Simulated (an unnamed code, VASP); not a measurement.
RbCd: VASP beside the unnamed code

```
CELL_PARAMETERS angstrom
4.45161 0.00000 0.00000
0.00000 4.45161 0.00000
0.00000 0.00000 4.45161
ATOMIC_POSITIONS crystal
Rb 0.50000 0.50000 0.50000
Cd 0.00000 0.00000 0.00000
```

Change from the starting cell: species swapped into the TmRh type (Pm-3m, No. 221).

Alike in both runs: task relaxation of cell and atoms; functional PBE; k mesh 12 × 12 × 12; occupations gaussian, width 0.1 eV; no spin polarisation.

```csv
,VASP,unnamed code
version,VASP 6.6.1,unnamed code
potentials or method,"VASP PAW PBE potentials, release 64 (Rb_sv, Cd)","scalar-relativistic, plane waves, PAW"
plane-wave cutoff (eV),600,420
valence electrons in the cell,21,29
```

```tsv
	VASP	unnamed code	unnamed code less VASP
gap on the k mesh at the Fermi level, each at its own relaxed structure (eV)	none	none	-
relaxed volume (Å³/atom)	46.98	47.09	+0.110
relaxed length of the cell vector where the two differ most in proportion (Å)	4.546	4.550	+0.0035
```

A gap of «none» marks a metal or a gap that the smearing closes. VASP's potentials hold 21 valence electrons a cell and the unnamed code's 29, so a difference there can come from the potentials and not from the codes.

Run times:

|  | VASP | unnamed code |
| --- | --- | --- |
| wall time | not given | 24 s |
| run on | 1 core | 1 thread |
| processor | Intel Xeon Platinum 8375C (Ice Lake) | Arm Neoverse V2 |
| launch command | `mpirun -np 1 vasp_std > vasp.out` | `dft run input.yaml --threads 1 --pin off --max-ram 2048MiB --backend cpu --events-out ev --progress --plain --runs-dir out` |

Each time is that of a single run on a host shared with other jobs, which can slow it. The unnamed code's time covers its whole relaxation, of 4 steps. The unnamed code was a development build.
